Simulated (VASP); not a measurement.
# MnB6 (P6/m) in VASP: a series of runs

MnB6 is run at these levels: PBE; tasks: single point, relaxation of cell and atoms.

All numbers are computed with VASP 6.6.1; they aren't measurements. Logs are shortened: lines on timing, memory, paths and dates and some standing lists are left out, and cuts for length are marked.

## (1) The cell of the first run

The structure is hexagonal, space group P6/m (No. 175). The conventional cell has a = 4.603 Å, b = 4.603 Å, c = 2.744 Å, α = 90.00°, β = 90.00°, γ = 120.00°. Within 2.9 Å of Mn (site symmetry 6/m) lie 12 B at 2.19 Å and 2 Mn at 2.74 Å. Within 2.3 Å of B (site symmetry m) lie 5 B at 1.71 to 1.83 Å and 2 Mn at 2.19 Å.

The cell was built from a structure type or drawn by symmetry, and may not be a known phase.

## (2) Single point, PBE

INCAR

```
PREC     = Accurate       # precision mode
ENCUT    = 520            # plane-wave cutoff, eV
EDIFF    = 1E-7           # SCF threshold, eV
ISMEAR   = 0              # smearing method
SIGMA    = 0.1            # smearing width, eV
LREAL    = F              # projectors in reciprocal space
LASPH    = T              # aspherical terms in the spheres
NELM     = 100            # most SCF steps
ALGO     = Normal         # electronic algorithm
ISIF     = 2              # what is computed and relaxed
LWAVE    = F              # write WAVECAR
LCHARG   = T              # write CHGCAR
GGA      = PE             # functional
LELF     = T              # ELF
LVHAR    = T            
NBANDS   = 24             # bands
```

KPOINTS

```
regular mesh
0
Gamma
  12 12 12
```

POSCAR

```
MnB6
1.0
    4.6026810057      0.0000000000      0.0000000000
   -2.3013405029      3.9860386765      0.0000000000
    0.0000000000      0.0000000000      2.7444670103
Mn B
1 6
Direct
    0.0000000000      0.0000000000      0.0000000000
    0.8521677895      0.5777814439      0.5000000000
    0.4222185561      0.2743863455      0.5000000000
    0.7256136545      0.1478322105      0.5000000000
    0.1478322105      0.4222185561      0.5000000000
    0.5777814439      0.7256136545      0.5000000000
    0.2743863455      0.8521677895      0.5000000000
```

Potentials or basis: VASP PAW PBE potentials, release 64 (Mn_pv, B).

Run with:

```sh
cat potpaw_PBE.64/Mn_pv/POTCAR potpaw_PBE.64/B/POTCAR > POTCAR
mpirun -np 1 vasp_std > vasp.out
```

OUTCAR:

```text
PREC = Accurate
   ENCUT = 520
   EDIFF = 1E-7
   ISMEAR = 0
   LREAL = F
   LASPH = T
   NELM = 100
   ISIF = 2
   GGA = PE

 ion  position               nearest neighbor table
   1  0.000  0.000  0.000-   4 2.19   7 2.19   4 2.19   7 2.19   3 2.19   6 2.19   6 2.19   3 2.19
                             5 2.19   5 2.19   2 2.19   2 2.19
   2  0.852  0.578  0.500-   7 1.71   6 1.71   3 1.76   4 1.76   5 1.83   1 2.19   1 2.19
   3  0.422  0.274  0.500-   7 1.71   5 1.71   2 1.76   4 1.76   6 1.83   1 2.19   1 2.19
   4  0.726  0.148  0.500-   6 1.71   5 1.71   3 1.76   2 1.76   7 1.83   1 2.19   1 2.19
   5  0.148  0.422  0.500-   4 1.71   3 1.71   6 1.76   7 1.76   2 1.83   1 2.19   1 2.19
   6  0.578  0.726  0.500-   4 1.71   2 1.71   5 1.76   7 1.76   3 1.83   1 2.19   1 2.19
   7  0.274  0.852  0.500-   3 1.71   2 1.71   6 1.76   5 1.76   4 1.83   1 2.19   1 2.19

  LATTYP: Found a hexagonal cell.
 ALAT       =     4.6026810057
 C/A-ratio  =     0.5962757373

  Lattice vectors:

 A1 = (   4.6026810057,   0.0000000000,   0.0000000000)
 A2 = (  -2.3013405029,   3.9860386765,   0.0000000000)
 A3 = (   0.0000000000,   0.0000000000,   2.7444670103)

Analysis of symmetry for initial positions (statically):
=====================================================================
 Subroutine PRICEL returns:
 Original cell was already a primitive cell.

 Routine SETGRP: Setting up the symmetry group for a
 hexagonal supercell.

 Subroutine GETGRP returns: Found 12 space group operations
 (whereof 12 operations were pure point group operations)
 out of a pool of 24 trial point group operations.

The static configuration has the point symmetry C_6h.

Analysis of symmetry for dynamics (positions and initial velocities):
=====================================================================
 Subroutine PRICEL returns:
 Original cell was already a primitive cell.

 Routine SETGRP: Setting up the symmetry group for a
 hexagonal supercell.

 Subroutine GETGRP returns: Found 12 space group operations
 (whereof 12 operations were pure point group operations)
 out of a pool of 24 trial point group operations.

The dynamic configuration has the point symmetry C_6h.

 Subroutine INISYM returns: Found 12 space group operations
 (whereof 12 operations are pure point group operations),
 and found     1 'primitive' translations

----------------------------------------------------------------------------------------

                                     Primitive cell

  volume of cell :      50.3513

  direct lattice vectors                    reciprocal lattice vectors
     4.602681006  0.000000000  0.000000000     0.217264677  0.125437819  0.000000000
    -2.301340503  3.986038677  0.000000000     0.000000000  0.250875639  0.000000000
     0.000000000  0.000000000  2.744467010     0.000000000  0.000000000  0.364369474

  length of vectors
     4.602681006  4.602681006  2.744467010     0.250875639  0.250875639  0.364369474

  position of ions in fractional coordinates (direct lattice)
     0.000000000  0.000000000  0.000000000
     0.852167790  0.577781444  0.500000000
     0.422218556  0.274386345  0.500000000
     0.725613655  0.147832210  0.500000000
     0.147832210  0.422218556  0.500000000
     0.577781444  0.725613655  0.500000000
     0.274386345  0.852167790  0.500000000

  ion indices of the primitive-cell ions
   primitive index   ion index
                 1           1
                 2           2
                 3           3
                 4           4
                 5           5
                 6           6
                 7           7

----------------------------------------------------------------------------------------

 KPOINTS: regular mesh

Automatic generation of k-mesh.
 Grid dimensions read from file:
 generate k-points for:   12   12   12

 Generating k-lattice:

  Cartesian coordinates                     Fractional coordinates (reciprocal lattice)
     0.018105390  0.010453152  0.000000000     0.083333333 -0.000000000  0.000000000
     0.000000000  0.020906303  0.000000000     0.000000000  0.083333333  0.000000000
     0.000000000  0.000000000  0.030364123     0.000000000  0.000000000  0.083333333

  Length of vectors
     0.020906303  0.020906303  0.030364123

  Shift w.r.t. Gamma in fractional coordinates (k-lattice)
     0.000000000  0.000000000  0.000000000

 Subroutine IBZKPT returns following result:
 ===========================================

 Found    182 irreducible k-points:

 Following reciprocal coordinates:
            Coordinates               Weight
  0.000000  0.000000  0.000000      1.000000
  0.083333  0.000000  0.000000      6.000000
  0.166667 -0.000000  0.000000      6.000000
  0.250000 -0.000000  0.000000      6.000000
  0.333333 -0.000000  0.000000      6.000000
  0.416667 -0.000000  0.000000      6.000000
[... 16 lines left out ...]
  0.250000  0.250000  0.000000      6.000000
  0.333333  0.250000  0.000000      6.000000
 [... further k-points ...]
   k-points           NKPTS =    182   k-points in BZ     NKDIM =    182   number of bands    NBANDS=     24
   number of dos      NEDOS =    301   number of ions     NIONS =      7
   total plane-waves  NPLWV =  25920
   dimension x,y,z NGX =    36 NGY =   36 NGZ =   20
   dimension x,y,z NGXF=    72 NGYF=   72 NGZF=   40
   ions per type =               1   6
   NGX,Y,Z   is equivalent  to a cutoff of  13.00, 13.00, 12.11 a.u.
   NGXF,Y,Z  is equivalent  to a cutoff of  26.01, 26.01, 24.23 a.u.
 SYSTEM =  unknown system
   PREC   = accura    normal or accurate (medium, high low for compatibility)
   ISTART =      0    job   : 0-new  1-cont  2-samecut
   ICHARG =      2    charge: 1-file 2-atom 10-const
   ISPIN  =      1    spin polarized calculation?
   LNONCOLLINEAR =      F non collinear calculations
   LSORBIT =      F    spin-orbit coupling
   LASPH  =      T    aspherical Exc in radial PAW
   ENCUT  =  520.0 eV  38.22 Ry    6.18 a.u.   8.56  8.56  5.10*2*pi/ulx,y,z
   NELM   =    100;   NELMIN=  2; NELMDL= -5     # of ELM steps
   EDIFF  = 0.1E-06   stopping-criterion for ELM
   LREAL  =      F    real-space projection
   EDIFFG = 0.1E-05   stopping-criterion for IOM
   NSW    =      0    number of steps for IOM
   IBRION =     -1    ionic relax: 0-MD 1-quasi-New 2-CG
   NFREE  =      0    steps in history (QN), initial steepest desc. (CG)
   ISIF   =      2    stress and relaxation
   ISYM   =      2    0-nonsym 1-usesym 2-fastsym
   POTIM  = 0.5000    time-step for ionic-motion
   TEBEG  =    0.0;   TEEND  =   0.0 temperature during run
   PSTRESS=    0.0 pullay stress
   NELECT =      31.0000    total number of electrons
   NUPDOWN=      -1.0000    fix difference up-down
   EMIN   =  10.00;   EMAX   =-10.00  energy-range for DOS
   EFERMI =   0.00;   METHOD = LEGACY
   ISMEAR =     0;   SIGMA  =   0.10  broadening in eV -4-tet -1-fermi 0-gaus
   EFERMI_NEDOS =   21; number of points for ismear=-14 and -15
   IALGO  =     38    algorithm
   IMIX   =      4    mixing-type and parameters
     AMIX     =   0.40;   BMIX     =  1.00
     AMIX_MAG =   1.60;   BMIX_MAG =  1.00
  volume/ion in A,a.u.               =       7.19        48.54
  Fermi-wavevector in a.u.,A,eV,Ry     =   1.392703  2.631828 26.390165  1.939622
  Thomas-Fermi vector in A             =   2.516420
   LORBIT       =      0    0 simple, 1 ext, 2 COOP (PROOUT), +10 PAW based schemes
   GGA     = PE    functional components
   LHFCALC =     F    Hartree Fock is set to
   AEXX    =    0.0000 exact exchange contribution
   IVDW    =     0    specifies the selected vdW correction
   LEPSILON=     F    determine dielectric tensor
   LRPA    =     F    only Hartree local field effects (RPA)
 non-spin polarized calculation
 Gauss-broadening in eV      SIGMA  =   0.10
  energy-cutoff  :      520.00
  volume of cell :       50.35
 maximum number of plane-waves:      1384
 NGX is ok and might be reduce to    36
   NGX = 17   NGY = 17   NGZ = 11

 number of electron      31.0000014 magnetization

 Free energy of the ion-electron system (eV)
  ---------------------------------------------------
  ext. energy  EPLUGINS =         0.00000000
  ---------------------------------------------------
  free energy    TOTEN  =       -48.52181361 eV

  energy without entropy =      -48.50947717  energy(sigma->0) =      -48.51564539

 E-fermi :   8.6595     XC(G=0): -12.5368

 val. band max:        8.6561031087   @ k =   0.2500   0.1667   0.0833
 cond. band min:       8.6604211316   @ k =  -0.3333   0.4167  -0.2500
 fundamental gap:      0.0043180228
 Fermi energy:         8.6594792294

 k-point     1 :       0.0000    0.0000    0.0000
  band No.  band energies     occupation
      1     -39.9120      2.00000
      2     -39.4102      2.00000
      3     -39.4102      2.00000
      4      -7.6705      2.00000
      5      -1.8395      2.00000
      6      -1.8395      2.00000
[... 16 lines left out ...]
     23      15.8535      0.00000
     24      15.8535      0.00000

 k-point     2 :       0.0833    0.0000    0.0000
  band No.  band energies     occupation
      1     -39.9120      2.00000
      2     -39.4102      2.00000
      3     -39.4102      2.00000
      4      -7.6213      2.00000
      5      -2.4332      2.00000
      6      -1.8908      2.00000
[... 16 lines left out ...]
     23      15.8295      0.00000
     24      15.9559      0.00000

 k-point     3 :       0.1667   -0.0000    0.0000
  band No.  band energies     occupation
      1     -39.9120      2.00000
      2     -39.4103      2.00000
      3     -39.4102      2.00000
      4      -7.4745      2.00000
      5      -3.1840      2.00000
      6      -2.0144      2.00000
[... 16 lines left out ...]
     23      16.1967      0.00000
     24      16.3696      0.00000
[... 514 lines left out ...]
 k-point    23 :       0.2500    0.2500    0.0000
  band No.  band energies     occupation
      1     -39.9120      2.00000
      2     -39.4106      2.00000
      3     -39.4104      2.00000
      4      -6.4016      2.00000
      5      -4.9967      2.00000
      6      -3.9658      2.00000
[... 16 lines left out ...]
     23      16.0242      0.00000
     24      16.4727      0.00000

 k-point    24 :       0.3333    0.2500    0.0000
  band No.  band energies     occupation
      1     -39.9120      2.00000
      2     -39.4106      2.00000
      3     -39.4104      2.00000
      4      -6.0025      2.00000
      5      -5.4034      2.00000
      6      -4.2212      2.00000
[... 16 lines left out ...]
     23      16.0601      0.00000
     24      16.7454      0.00000

 [... further k-points ...]
[... 5 lines left out ...]
  --------------------------------------------------------------------------------------
  -------------------------------------------------------------------------------------
  Total        0.0398209      0.0398209      0.0026151      0.0000002      0.0000000     -0.0000000
  in kB        1.2671020      1.2671020      0.0832116      0.0000062      0.0000000     -0.0000000
  external PRESSURE =       0.8724719 kB  Pullay stress =       0.0000000 kB

 VOLUME and BASIS-vectors are now :
 -----------------------------------------------------------------------------
  energy-cutoff  :      520.00
  volume of cell :       50.35
      direct lattice vectors                 reciprocal lattice vectors
     4.602681006  0.000000000  0.000000000     0.217264677  0.125437819  0.000000000
    -2.301340503  3.986038677  0.000000000     0.000000000  0.250875639  0.000000000
     0.000000000  0.000000000  2.744467010     0.000000000  0.000000000  0.364369474

 POSITION                                       TOTAL-FORCE (eV/Angst)
 -----------------------------------------------------------------------------------
      0.00000      0.00000      0.00000         0.000000      0.000000     -0.000000
      2.59258      2.30306      1.37223         0.005365     -0.013829     -0.000000
      1.31188      1.09371      1.37223         0.009293      0.011561      0.000000
      2.99956      0.58926      1.37223        -0.014659      0.002268      0.000000
     -0.29124      1.68298      1.37223        -0.005365      0.013829      0.000000
      0.98946      2.89232      1.37223        -0.009293     -0.011561      0.000000
     -0.69822      3.39677      1.37223         0.014659     -0.002268     -0.000000
 -----------------------------------------------------------------------------------
    total drift:                                0.000000      0.000000      0.000000

  FREE ENERGIE OF THE ION-ELECTRON SYSTEM (eV)
  ---------------------------------------------------
  free  energy   TOTEN  =       -48.5218136095 eV

  energy  without entropy=      -48.5094771681  energy(sigma->0) =      -48.51564539
```

Wall time 2.9 min (1 thread of AMD EPYC 9R45 (Zen 5), shared host); peak memory 0.27 GiB.

Results:

```
Free energy            : -48.5218 eV
Pressure               : 0.1 GPa
Largest force          : 0.015 eV/Å
Band gap on the k mesh : zero (an odd number of electrons rules out a gap without spin polarisation)
```

Forces in eV/Å, atoms in the order of the input:
```
Mn   0.000  0.000  0.000
B    0.005 -0.014  0.000
B    0.009  0.012  0.000
B   -0.015  0.002  0.000
B   -0.005  0.014  0.000
B   -0.009 -0.012  0.000
B    0.015 -0.002  0.000
```

Levels at points of the mesh, in eV from the Fermi level:
```
           k point  band 12  band 13  band 14  band 15  band 16  band 17  band 18  band 19  band 20  band 21
(0.00, 0.00, 0.00)    -1.84    -1.72    -1.72    -0.86    -0.86     4.28     5.63     5.64     5.64     6.69
(0.50, 0.00, 0.00)    -2.74    -2.64    -1.87    -0.82     0.56     1.99     2.28     3.56     4.07     4.99
(0.00, 0.00, 0.50)    -3.15    -3.15    -1.07    -1.07    -0.64     0.29     1.78     1.78     2.81     2.81
(0.50, 0.00, 0.50)    -4.94    -3.15    -3.01    -1.88     0.08     0.47     1.62     1.73     3.18     3.96
```

Caveat: the run has no spin polarisation. Spin polarisation is off, so any magnetic state and its effect on volume and gap are missing.

(Part 1 of 2 ends here.)
